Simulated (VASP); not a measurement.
# SnSe2 (Cm) in VASP: further runs, part 2 of 2

VASP 6.6.1. Earlier steps stand in the parts before.

**3. Single point, PBE (all Se atoms moved +0.087 Å, as atom 2 along Cartesian [0 1 0])**

INCAR

```
SYSTEM = SnSe2
  PREC = Accurate
  ENCUT = 500
  EDIFF = 1E-6
  ISMEAR = 0
  SIGMA = 0.05
  LREAL = .FALSE.
  LASPH = .TRUE.
  NELM = 120
  ALGO = Normal
  ISIF = 2
  LWAVE = .FALSE.
  LCHARG = .FALSE.
  GGA = PE
  NBANDS = 20
  GGA_COMPAT = .FALSE.
```

KPOINTS

```
Automatic mesh
0
G
  12 12 6
  0 0 0
```

POSCAR

```
SnSe2
1.0
    3.8109987816      0.0000000000      0.0000000000
   -1.9054993908      3.3004217586      0.0000000000
    0.0000000000      0.0000000000      6.1370000000
Sn Se
1 2
Direct
    0.0000000000      0.0000000000      0.0000000000
    0.3465892149      0.6931784298      0.2500000000
    0.6799225482      0.3598450965      0.7500000000
```

Potentials or basis: VASP PAW PBE potentials, release 64 (Sn_d, Se).

Started as:

```console
> cat potpaw_PBE.64/Sn_d/POTCAR potpaw_PBE.64/Se/POTCAR > POTCAR
> mpirun -np 1 vasp_std > vasp.out
```

OUTCAR:

```text
SYSTEM = SnSe2
   PREC = Accurate
   ENCUT = 500
   EDIFF = 1E-6
   ISMEAR = 0
   LREAL = .FALSE.
   LASPH = .TRUE.
   NELM = 120
   ISIF = 2
   GGA = PE

 ion  position               nearest neighbor table
   1  0.000  0.000  0.000-   3 2.61   2 2.65   2 2.65   3 2.72   3 2.72   2 2.75
   2  0.347  0.693  0.250-   1 2.65   1 2.65   1 2.75
   3  0.680  0.360  0.750-   1 2.61   1 2.72   1 2.72

  LATTYP: Found a hexagonal cell.
 ALAT       =     3.8109987816
 C/A-ratio  =     1.6103390087

  Lattice vectors:

 A1 = (   3.8109987816,   0.0000000000,   0.0000000000)
 A2 = (  -1.9054993908,   3.3004217586,   0.0000000000)
 A3 = (   0.0000000000,   0.0000000000,   6.1370000000)

Analysis of symmetry for initial positions (statically):
=====================================================================
 Subroutine PRICEL returns:
 Original cell was already a primitive cell.

 Routine SETGRP: Setting up the symmetry group for a
 hexagonal supercell.

 Subroutine GETGRP returns: Found  2 space group operations
 (whereof  2 operations were pure point group operations)
 out of a pool of 24 trial point group operations.

The static configuration has the point symmetry C_1h.

Analysis of symmetry for dynamics (positions and initial velocities):
=====================================================================
 Subroutine PRICEL returns:
 Original cell was already a primitive cell.

 Routine SETGRP: Setting up the symmetry group for a
 hexagonal supercell.

 Subroutine GETGRP returns: Found  2 space group operations
 (whereof  2 operations were pure point group operations)
 out of a pool of 24 trial point group operations.

The dynamic configuration has the point symmetry C_1h.

 Subroutine INISYM returns: Found  2 space group operations
 (whereof  2 operations are pure point group operations),
 and found     1 'primitive' translations
[... 105 lines left out ...]
   POTIM  = 0.5000    time-step for ionic-motion
   TEBEG  =    0.0;   TEEND  =   0.0 temperature during run
   PSTRESS=    0.0 pullay stress
   NELECT =      26.0000    total number of electrons
   NUPDOWN=      -1.0000    fix difference up-down
   EMIN   =  10.00;   EMAX   =-10.00  energy-range for DOS
   EFERMI =   0.00;   METHOD = LEGACY
   ISMEAR =     0;   SIGMA  =   0.05  broadening in eV -4-tet -1-fermi 0-gaus
   EFERMI_NEDOS =   21; number of points for ismear=-14 and -15
   IALGO  =     38    algorithm
   IMIX   =      4    mixing-type and parameters
     AMIX     =   0.40;   BMIX     =  1.00
     AMIX_MAG =   1.60;   BMIX_MAG =  1.00
  volume/ion in A,a.u.               =      25.73       173.64
  Fermi-wavevector in a.u.,A,eV,Ry     =   1.139054  2.152501 17.652812  1.297445
  Thomas-Fermi vector in A             =   2.275758
   LORBIT       =      0    0 simple, 1 ext, 2 COOP (PROOUT), +10 PAW based schemes
   GGA     = PE    functional components
   LHFCALC =     F    Hartree Fock is set to
   AEXX    =    0.0000 exact exchange contribution
   IVDW    =     0    specifies the selected vdW correction
   LEPSILON=     F    determine dielectric tensor
   LRPA    =     F    only Hartree local field effects (RPA)
 non-spin polarized calculation
 Gauss-broadening in eV      SIGMA  =   0.05
  energy-cutoff  :      500.00
  volume of cell :       77.19
 maximum number of plane-waves:      1977
   NGX = 13   NGY = 13   NGZ = 23

 number of electron      26.0000005 magnetization

 Free energy of the ion-electron system (eV)
  ---------------------------------------------------
  ext. energy  EPLUGINS =         0.00000000
  ---------------------------------------------------
  free energy    TOTEN  =       -11.73243399 eV

  energy without entropy =      -11.73243399  energy(sigma->0) =      -11.73243399

 E-fermi :   4.4144     XC(G=0):  -9.4588

 val. band max:        4.2081883163   @ k =  -0.1667   0.0833   0.0000
 cond. band min:       4.9087720898   @ k =  -0.4167   0.0000   0.3333
 fundamental gap:      0.7005837735
 Fermi energy:         4.4143548229

 k-point     1 :       0.0000    0.0000    0.0000
  band No.  band energies     occupation
      1     -17.1022      2.00000
      2     -17.0995      2.00000
      3     -17.0599      2.00000
      4     -17.0468      2.00000
      5     -17.0454      2.00000
      6      -9.8191      2.00000
[... 541 lines left out ...]
     19      13.0404      0.00000
     20      14.2429      0.00000

 [... further k-points ...]
[... 5 lines left out ...]
  --------------------------------------------------------------------------------------
  -------------------------------------------------------------------------------------
  Total        2.3990488      2.4869543      3.1432675      0.0000000      0.1222284      0.0000000
  in kB       49.7949493     51.6195256     65.2420430      0.0000000      2.5369879      0.0000000
  external PRESSURE =      55.5521726 kB  Pullay stress =       0.0000000 kB

 VOLUME and BASIS-vectors are now :
 -----------------------------------------------------------------------------
  energy-cutoff  :      500.00
  volume of cell :       77.19
      direct lattice vectors                 reciprocal lattice vectors
     3.810998782  0.000000000  0.000000000     0.262398405  0.151495789  0.000000000
    -1.905499391  3.300421759  0.000000000     0.000000000  0.302991579  0.000000000
     0.000000000  0.000000000  6.137000000     0.000000000  0.000000000  0.162946065

 POSITION                                       TOTAL-FORCE (eV/Angst)
 -----------------------------------------------------------------------------------
      0.00000      0.00000      0.00000         0.000000      0.584393      0.006579
      0.00000      2.28778      1.53425         0.000000     -0.253189      0.775624
      1.90550      1.18764      4.60275         0.000000     -0.331204     -0.782202
 -----------------------------------------------------------------------------------
    total drift:                               -0.000000      0.000087     -0.000009

  FREE ENERGIE OF THE ION-ELECTRON SYSTEM (eV)
  ---------------------------------------------------
  free  energy   TOTEN  =       -11.7324339865 eV

  energy  without entropy=      -11.7324339865  energy(sigma->0) =      -11.73243399
```

OSZICAR:

```text
N       E                     dE             d eps       ncg     rms          rms(c)
DAV:   1     0.203627358930E+03    0.20363E+03   -0.11896E+04  9904   0.145E+03
DAV:   2     0.114076491568E+02   -0.19222E+03   -0.18484E+03 10280   0.378E+02
DAV:   3    -0.112099386843E+02   -0.22618E+02   -0.22121E+02 11724   0.113E+02
DAV:   4    -0.119893029121E+02   -0.77936E+00   -0.77813E+00 11552   0.222E+01
DAV:   5    -0.120080272718E+02   -0.18724E-01   -0.18723E-01 13260   0.359E+00    0.524E+00
DAV:   6    -0.117526949972E+02    0.25533E+00   -0.49828E-01 14836   0.753E+00    0.338E+00
DAV:   7    -0.117321579692E+02    0.20537E-01   -0.16835E-01 11324   0.262E+00    0.102E+00
DAV:   8    -0.117318961212E+02    0.26185E-03   -0.13077E-02 12032   0.114E+00    0.293E-01
DAV:   9    -0.117323988843E+02   -0.50276E-03   -0.15815E-03 10972   0.299E-01    0.904E-02
DAV:  10    -0.117324019088E+02   -0.30244E-05   -0.11297E-04 12892   0.769E-02    0.351E-02
DAV:  11    -0.117324333346E+02   -0.31426E-04   -0.43878E-05 10628   0.368E-02    0.687E-03
DAV:  12    -0.117324339865E+02   -0.65191E-06   -0.22607E-06 10552   0.109E-02
   1 F= -.11732434E+02 E0= -.11732434E+02  d E =-.665525E-11
```

stdout:

```text
POSCAR found type information on POSCAR SnSe
 POSCAR found :  2 types and       3 ions
 scaLAPACK will be used
 LDA part: xc-table for (Slater+PW92), standard interpolation
 POSCAR, INCAR and KPOINTS ok, starting setup
 FFT: planning ... GRIDC
 FFT: planning ... GRID_SOFT
 FFT: planning ... GRID
 WAVECAR not read
 entering main loop
```

Wall time 4.7 min (1 thread of Oxide Virtual Turin-like, shared host); peak memory 0.41 GiB.

Results:

- Free energy: -11.7324 eV
- Pressure: 5.6 GPa
- Largest force: 0.849 eV/Å
- Band gap on the k mesh: 0.70 eV (least direct gap 1.08 eV)

Forces on the atoms (eV/Å):
```
Sn   0.000  0.584  0.007
Se   0.000 -0.253  0.776
Se   0.000 -0.331 -0.782
```

Caveat: the cell differs from its parent crystal (all Se atoms moved +0.087 Å, as atom 2 along Cartesian [0 1 0]); the cell stands under pressure; semilocal functionals underestimate gaps, and a narrow one can read as zero; spin-orbit coupling is left out, which moves the levels of the heavy elements; this functional lacks dispersion, which binds layers or chains, so the pressure and a relaxed spacing across them are unreliable.

**4. Single point, PBE (all Se atoms moved +0.062 Å, as atom 2 along Cartesian [0 1 0])**

INCAR

```
PREC = Accurate ; ENCUT = 500
EDIFF = 1E-6 ; ISMEAR = 0
SIGMA = 0.05 ; LREAL = False
LASPH = True ; NELM = 120
ALGO = Normal ; ISIF = 2
LWAVE = False ; LCHARG = True
GGA = PE ; LELF = True
LVHAR = True ; NBANDS = 20
GGA_COMPAT = False
```

KPOINTS

```
Automatic mesh
0
Gamma
  12 12 6
```

POSCAR

```
SnSe2
1.0
    3.8109987816      0.0000000000      0.0000000000
   -1.9054993908      3.3004217586      0.0000000000
    0.0000000000      0.0000000000      6.1370000000
Sn Se
1 2
Direct
    0.0000000000      0.0000000000      0.0000000000
    0.3428018202      0.6856036404      0.2500000000
    0.6761351535      0.3522703070      0.7500000000
```

Potentials or basis: VASP PAW PBE potentials, release 64 (Sn_d, Se).

Started as:

```console
> cat potpaw_PBE.64/Sn_d/POTCAR potpaw_PBE.64/Se/POTCAR > POTCAR
> mpirun -np 1 vasp_std > vasp.out
```

OUTCAR:

```text
PREC = Accurate
   ENCUT = 500
   EDIFF = 1E-6
   ISMEAR = 0
   LREAL = False
   LASPH = True
   NELM = 120
   ISIF = 2
   GGA = PE

 ion  position               nearest neighbor table
   1  0.000  0.000  0.000-   3 2.63   2 2.66   2 2.66   3 2.71   3 2.71   2 2.73
   2  0.343  0.686  0.250-   1 2.66   1 2.66   1 2.73
   3  0.676  0.352  0.750-   1 2.63   1 2.71   1 2.71

  LATTYP: Found a hexagonal cell.
 ALAT       =     3.8109987816
 C/A-ratio  =     1.6103390087

  Lattice vectors:

[... 193 lines left out ...]
      5     -17.0427      2.00000
      6      -9.8151      2.00000
[... 541 lines left out ...]
     19      13.0432      0.00000
     20      14.2450      0.00000

 [... further k-points ...]
[... 5 lines left out ...]
  --------------------------------------------------------------------------------------
  -------------------------------------------------------------------------------------
  Total        2.3828438      2.4277834      3.0801931      0.0000000      0.0623493      0.0000000
  in kB       49.4585968     50.3913673     63.9328631      0.0000000      1.2941307      0.0000000
  external PRESSURE =      54.5942757 kB  Pullay stress =       0.0000000 kB

 VOLUME and BASIS-vectors are now :
 -----------------------------------------------------------------------------
  energy-cutoff  :      500.00
  volume of cell :       77.19
      direct lattice vectors                 reciprocal lattice vectors
     3.810998782  0.000000000  0.000000000     0.262398405  0.151495789  0.000000000
    -1.905499391  3.300421759  0.000000000     0.000000000  0.302991579  0.000000000
     0.000000000  0.000000000  6.137000000     0.000000000  0.000000000  0.162946065

 POSITION                                       TOTAL-FORCE (eV/Angst)
 -----------------------------------------------------------------------------------
      0.00000      0.00000      0.00000         0.000000      0.416064      0.002393
      0.00000      2.26278      1.53425         0.000000     -0.188066      0.757051
      1.90550      1.16264      4.60275         0.000000     -0.227998     -0.759444
 -----------------------------------------------------------------------------------
    total drift:                               -0.000000      0.000075     -0.000006

  FREE ENERGIE OF THE ION-ELECTRON SYSTEM (eV)
  ---------------------------------------------------
  free  energy   TOTEN  =       -11.7449334276 eV

  energy  without entropy=      -11.7449334276  energy(sigma->0) =      -11.74493343
```

OSZICAR:

```text
N       E                     dE             d eps       ncg     rms          rms(c)
DAV:   1     0.203598217574E+03    0.20360E+03   -0.11895E+04  9904   0.145E+03
DAV:   2     0.113326380771E+02   -0.19227E+03   -0.18490E+03 10312   0.378E+02
DAV:   3    -0.112246188700E+02   -0.22557E+02   -0.22066E+02 11732   0.113E+02
DAV:   4    -0.120004190396E+02   -0.77580E+00   -0.77457E+00 11600   0.222E+01
DAV:   5    -0.120189960657E+02   -0.18577E-01   -0.18575E-01 13180   0.357E+00    0.522E+00
DAV:   6    -0.117649774869E+02    0.25402E+00   -0.49606E-01 14852   0.751E+00    0.337E+00
DAV:   7    -0.117446455846E+02    0.20332E-01   -0.16736E-01 11340   0.261E+00    0.102E+00
DAV:   8    -0.117443957637E+02    0.24982E-03   -0.12982E-02 12108   0.114E+00    0.291E-01
DAV:   9    -0.117448969371E+02   -0.50117E-03   -0.15717E-03 10968   0.298E-01    0.893E-02
DAV:  10    -0.117449014384E+02   -0.45013E-05   -0.11234E-04 12916   0.762E-02    0.347E-02
DAV:  11    -0.117449327697E+02   -0.31331E-04   -0.43500E-05 10612   0.366E-02    0.685E-03
DAV:  12    -0.117449334276E+02   -0.65792E-06   -0.22445E-06 10596   0.109E-02
   1 F= -.11744933E+02 E0= -.11744933E+02  d E =-.289283E-11
```

Run time: 3.8 min. Hardware: 1 thread of Oxide Virtual Turin-like, shared host; peak memory 0.41 GiB.

What came out:

```
Free energy            : -11.7449 eV
Pressure               : 5.5 GPa
Largest force          : 0.793 eV/Å
Band gap on the k mesh : 0.70 eV (least direct gap 1.09 eV)
```

Forces on the atoms (eV/Å):
```
Sn   0.000  0.416  0.002
Se   0.000 -0.188  0.757
Se   0.000 -0.228 -0.759
```

Levels at points of the mesh, in eV from the valence-band top:
| k point | band 9 | band 10 | band 11 | band 12 | band 13 | band 14 | band 15 | band 16 | band 17 | band 18 |
| --- | --- | --- | --- | --- | --- | --- | --- | --- | --- | --- |
| (0.00, 0.00, 0.00) | -0.75 | -0.75 | -0.40 | -0.40 | -0.05 | 1.04 | 2.92 | 4.61 | 4.62 | 8.09 |
| (0.50, 0.00, 0.00) | -4.50 | -2.96 | -2.69 | -1.25 | -0.34 | 1.11 | 3.76 | 5.31 | 5.51 | 7.19 |
| (0.00, 0.50, 0.00) | -4.50 | -2.96 | -2.70 | -1.26 | -0.34 | 1.12 | 3.75 | 5.39 | 5.42 | 7.20 |
| (0.00, 0.00, 0.50) | -2.11 | -0.83 | -0.83 | -0.25 | -0.25 | 2.41 | 2.89 | 4.34 | 4.35 | 8.09 |
| (0.50, 0.00, 0.50) | -4.96 | -2.52 | -2.04 | -0.88 | -0.73 | 0.82 | 4.21 | 4.79 | 5.74 | 6.35 |
| (0.00, 0.50, 0.50) | -4.95 | -2.53 | -2.03 | -0.88 | -0.74 | 0.82 | 4.21 | 4.79 | 5.80 | 6.29 |

Caveat: the cell differs from its parent crystal (all Se atoms moved +0.062 Å, as atom 2 along Cartesian [0 1 0]); the cell stands under pressure; semilocal functionals underestimate gaps, and a narrow one can read as zero; spin-orbit coupling is left out, which moves the levels of the heavy elements; this functional lacks dispersion, which binds layers or chains, so the pressure and a relaxed spacing across them are unreliable. A k mesh can miss the band edges.

**5. Overview**

| cell | gap on the mesh (eV) | pressure (GPa) | largest force (eV/Å) |
| --- | --- | --- | --- |
| as given, atomic positions A | 0.70 | 5.4 | 0.75 |
| as given, atomic positions B | 0.70 | 5.6 | 0.85 |
| as given, atomic positions C | 0.70 | 5.5 | 0.79 |

Alike in all rows: task single point; level PBE; potentials or basis VASP PAW PBE potentials, release 64 (Sn_d, Se); no spin polarisation; k mesh 12 × 12 × 6; cutoff (eV) 500; smearing gaussian 0.05 eV.

Caveats: the cell stands under pressure; semilocal functionals underestimate gaps, and a narrow one can read as zero; spin-orbit coupling is left out, which moves the levels of the heavy elements; this functional lacks dispersion, which binds layers or chains, so the pressure and a relaxed spacing across them are unreliable.

Total energies depend on the potentials used, so only differences within one code and one set of settings carry meaning.
